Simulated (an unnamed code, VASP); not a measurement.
## One calculation of Mg, two programs

```
Mg
1.0
     3.14005    0.00000    0.00000
    -1.57002    2.71936    0.00000
     0.00000    0.00000    5.06710
Mg
2
Cartesian
  0.0000 1.8129 1.2668
  1.5700 0.9065 3.8003
```

Alike in both runs: functional LDA; k mesh 16 × 16 × 8; occupations fermi-dirac, width 0.1 eV; no spin polarisation.

The unnamed code relaxed the structure, and its values are those at the end. VASP's run is a single point on that final structure, the one shown.

|  | VASP | unnamed code |
| --- | --- | --- |
| version | VASP 6.6.1 | unnamed code |
| potentials or method | VASP PAW LDA potentials, release 64 (Mg) | PAW with the unnamed code's default frozen-core files, scalar-relativistic |
| plane-wave cutoff (eV) | 520 | 420 |
| valence electrons in the cell | 4 | 20 |

```tsv
	VASP	unnamed code	unnamed code less VASP
pressure (GPa)	-0.3	0.0	+0.33
```

LDA's correlation is that of Perdew and Zunger in VASP and of Perdew and Wang (1992) in the unnamed code. VASP's potentials hold 4 valence electrons a cell and the unnamed code's 20, so a difference there can come from the potentials and not from the codes.

How long it took:

|  | unnamed code | VASP |
| --- | --- | --- |
| wall time | 15 s | not given |
| run on | 1 thread | 1 core |
| processor | Arm Neoverse V1 | virtual AMD Turin |
| launch command | `dft run input.yaml --threads 1 --pin off --max-ram 2560MiB --backend cpu --events-out ev --progress --plain --runs-dir out` | `mpirun -np 1 vasp_std > vasp.out` |

Each time is that of a single run on a shared host, so it is rough. The unnamed code's time covers its whole relaxation, of 5 steps. The unnamed code was a development build.
